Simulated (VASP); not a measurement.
Set up this calculation in VASP 6.6.1, as the native input.

- Task: single point
- Functional: PBE
- Potentials or basis: VASP PAW PBE potentials, release 64 (B, As)
- Cutoff: 500 eV
- k mesh: 4 × 4 × 4
- Occupations: gaussian, width 0.2 eV
- Spin: no spin polarisation
- Dipole correction: no
- Further INCAR settings: ALGO = Normal; EDIFF = 1e-06; NBANDS = 24

The structure of B3As4 lies in POSCAR:

```
B3As4
1.0
    4.5917731682      0.0000000000      0.0000000000
    0.0000000000      4.5917731682      0.0000000000
    0.0000000000      0.0000000000      4.5917731682
B As
3 4
Direct
    0.5000000000      0.5000000000      0.0000000000
    0.0000000000      0.5000000000      0.5000000000
    0.5000000000      0.0000000000      0.5000000000
    0.5000000000      0.5000000000      0.5000000000
    0.5000000000      0.0000000000      0.0000000000
    0.0000000000      0.5000000000      0.0000000000
    0.0000000000      0.0000000000      0.5000000000
```

The cell was generated, and may not be a known phase.

These files were run (other wordings do the same):

INCAR

```
PREC = Accurate
ENCUT = 500
EDIFF = 1E-6
ISMEAR = 0
SIGMA = 0.2
LREAL = False
LASPH = True
NELM = 120
ALGO = Normal
ISIF = 2
LWAVE = False
LCHARG = False
GGA = PE
NBANDS = 24
GGA_COMPAT = False
```

KPOINTS

```
Automatic mesh
0
Gamma
  4 4 4
```

Potentials or basis: VASP PAW PBE potentials, release 64 (B, As).

Launch:

```console
$ cat potpaw_PBE.64/B/POTCAR potpaw_PBE.64/As/POTCAR > POTCAR
$ mpirun -np 1 vasp_std > vasp.out
```

It gave:

```yaml
Pressure: 0.4 GPa
Band_gap_on_the_k_mesh: zero (an odd number of electrons rules out a gap without spin polarisation)
```

Caveat: an odd number of electrons without spin polarisation forces a metal; a magnetic or distorted state may lie lower.

Wall time 20 s on 1 thread of Intel Xeon 8481C, with other jobs on the host, peak memory 0.21 GiB.
